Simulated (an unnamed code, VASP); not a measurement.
# One calculation of ErH3NF3, two programs

File INCAR:

```
PREC = Accurate ; ENCUT = 520
EDIFF = 1E-6 ; ISMEAR = 0
SIGMA = 0.01 ; LREAL = F
LASPH = T ; NELM = 150
ALGO = Normal ; ISIF = 2
LWAVE = F ; LCHARG = F
ISPIN = 2 ; MAGMOM = 3 0 0 0 0 0 0 0
LORBIT = 11 ; LMAXMIX = 6
GGA = PE ; NBANDS = 40
```

The input KPOINTS:

```
Automatic mesh
0
Gamma
  1 1 1
```

Contents of POSCAR:

```
ErH3NF3
1.0
   12.0500000000      0.0000000000      0.0000000000
    0.0000000000     12.0500000000      0.0000000000
    0.0000000000      0.0000000000     12.0500000000
Er F N H
1 3 1 3
Direct
    0.5434705400      0.4566680500      0.5434705400
    0.6266946100      0.5758273900      0.6266946100
    0.4243112000      0.3734439800      0.6266946100
    0.6266946100      0.3734439800      0.4243112000
    0.4246556000      0.5754829900      0.4246556000
    0.3734439800      0.6266946100      0.4702107900
    0.4702107900      0.6266946100      0.3734439800
    0.3734439800      0.5299278000      0.3734439800
```

Input for the unnamed code:

```yaml
crystal:
  lattice:
    - [12.05, 0.0, 0.0]
    - [0.0, 12.05, 0.0]
    - [0.0, 0.0, 12.05]
  atoms:
    - { symbol: Er, position: [0.54347054, 0.45666805, 0.54347054], spin: 3.0 }
    - { symbol: F, position: [0.62669461, 0.57582739, 0.62669461] }
    - { symbol: F, position: [0.4243112, 0.37344398, 0.62669461] }
    - { symbol: F, position: [0.62669461, 0.37344398, 0.4243112] }
    - { symbol: "N", position: [0.4246556, 0.57548299, 0.4246556] }
    - { symbol: H, position: [0.37344398, 0.62669461, 0.47021079] }
    - { symbol: H, position: [0.47021079, 0.62669461, 0.37344398] }
    - { symbol: H, position: [0.37344398, 0.5299278, 0.37344398] }
basis:
  ecutwfc: 420
  ecutrho_ratio: 4
kpoints:
  mp_grid: { grid: [1, 1, 1] }
hamiltonian:
  xc: pbe
scf:
  occupations: { method: gaussian, width: 0.01 }
output:
  forces: true
  eigenvalues: true
  populations: true
  hubbard: { sites: [{ species: Er, l: f }] }
magnetization:
  spin_polarized: true
```

Alike in both runs: task single point; functional PBE; k mesh 1 × 1 × 1; occupations gaussian, width 0.01 eV; collinear spin.

|  | VASP | unnamed code |
| --- | --- | --- |
| version | VASP 6.6.1 | unnamed code |
| potentials or method | VASP PAW PBE potentials, release 64 (Er, F, N, H) | scalar-relativistic, plane waves, PAW |
| plane-wave cutoff (eV) | 520 | 420 |
| valence electrons in the cell | 51 | 51 |

|  | VASP | unnamed code | unnamed code less VASP |
| --- | --- | --- | --- |
| gap on the k mesh at the Fermi level (eV) | 0.89 | 1.16 | +0.270 |
| rms of the force components (eV/Å) | 0.136 | 0.120 | -0.0160 |
| net moment per atom (μB) | 0.38 | 0.38 | 0.000 |
| size of the moment on the site where the two differ most (μB) | 2.89 | 2.87 | -0.021 |

Site moments also hang on the region over which each program counts them. Atom by atom the forces differ by 0.055 eV/Å (rms over components). One of these differences is far larger than is usual between the two programs; its cause wasn't traced. The functional is the same, so the differences come from potentials, cutoffs and numerics. The unnamed code's warnings: stability check not made, symmetry narrowed by open shell.

Spin-orbit coupling is off throughout. Noted on VASP's run: the magnetic or orbital state may not be the lowest.

Run times:

|  | unnamed code | VASP |
| --- | --- | --- |
| wall time | 126 s | not given |
| run on | 2 threads | 1 core |
| processor | Arm Neoverse V2 | Intel Xeon Platinum 8259CL (Skylake/Cascade Lake) |
| launch command | `dft run input.yaml --threads 2 --pin off --max-ram 5120MiB --backend cpu --events-out ev --progress --plain --runs-dir out` | `mpirun -np 1 vasp_gam > vasp.out` |

Each time is that of a single run on a shared host, so it is rough. A run may also have computed things that aren't shown. The unnamed code was a development build. These times show the scale of the cost.
